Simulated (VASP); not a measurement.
**Se: relaxation of shape and atoms at fixed volume with r2SCAN**

Crystal: Se.

```
CELL_PARAMETERS angstrom
1.53079 0.88380 1.75667
-1.53079 0.88380 1.75667
0.00000 -1.76761 1.75667
ATOMIC_POSITIONS crystal
Se 0.00000 0.00000 0.00000
```

```yaml
Program: VASP 6.6.1
Task: relaxation of shape and atoms at fixed volume
Functional: r2SCAN
Potentials_or_basis: VASP PAW PBE potentials, release 64 (Se)
Cutoff: 600 eV
k_mesh: 18 × 18 × 18
Occupations: gaussian, width 0.05 eV
Spin: no spin polarisation
Dipole_correction: no
Further_INCAR_settings: ALGO = Normal; EDIFF = 1e-06; IBRION = 2; EDIFFG = -0.01; NSW = 60; ISIF = 4
```

```yaml
Energy_gained_by_relaxing: 4.6 meV/atom
Ionic_steps: 5
Pressure_after_relaxing: 69.6 GPa
Band_gap_on_the_k_mesh: zero (bands 3 and 4 overlap by 8.40 eV)
```

Stress tensor (GPa, compression positive):
```
69.65  0.00  0.00
 0.00 69.65  0.00
 0.00  0.00 69.56
```

Step by step:
```tsv
step	energy change (eV)	largest force (eV/Å)	pressure (GPa)	volume (Å³)
1	0.0000	0.0000	71.94	14.26
2	-0.0039	0.0000	70.49	14.26
3	-0.0045	0.0000	69.77	14.26
4	-0.0024	0.0000	68.57	14.26
5	-0.0046	0.0000	69.62	14.26
```

Final structure:
```xyz
1
Lattice="1.5132 0.8736 1.7978 -1.5132 0.8736 1.7978 0.0000 -1.7473 1.7978" Properties=species:S:1:pos:R:3 pbc="T T T"
Se    0.0000    0.0000    0.0000
```

Levels at points of the mesh, in eV from the Fermi level:
```tsv
k point	band 1	band 2	band 3	band 4	band 5	band 6	band 7
(0.00, 0.00, 0.00)	-21.45	3.11	3.11	5.87	9.38	9.38	13.69
(0.50, 0.00, 0.00)	-16.70	-11.43	3.96	5.28	9.99	12.66	19.86
(0.50, 0.50, 0.00)	-12.72	-9.69	-5.29	1.94	3.68	9.47	23.38
(0.50, 0.50, 0.50)	-10.46	-9.42	-1.69	-1.69	5.45	7.96	7.96
```

Wall time 4.4 min on 1 thread of Intel(R) Xeon(R) 6975P-C (Granite Rapids), on a shared host, peak memory 0.18 GiB.

Caveat: the PAW data sets were made with another functional, which shifts forces and pressure a little.
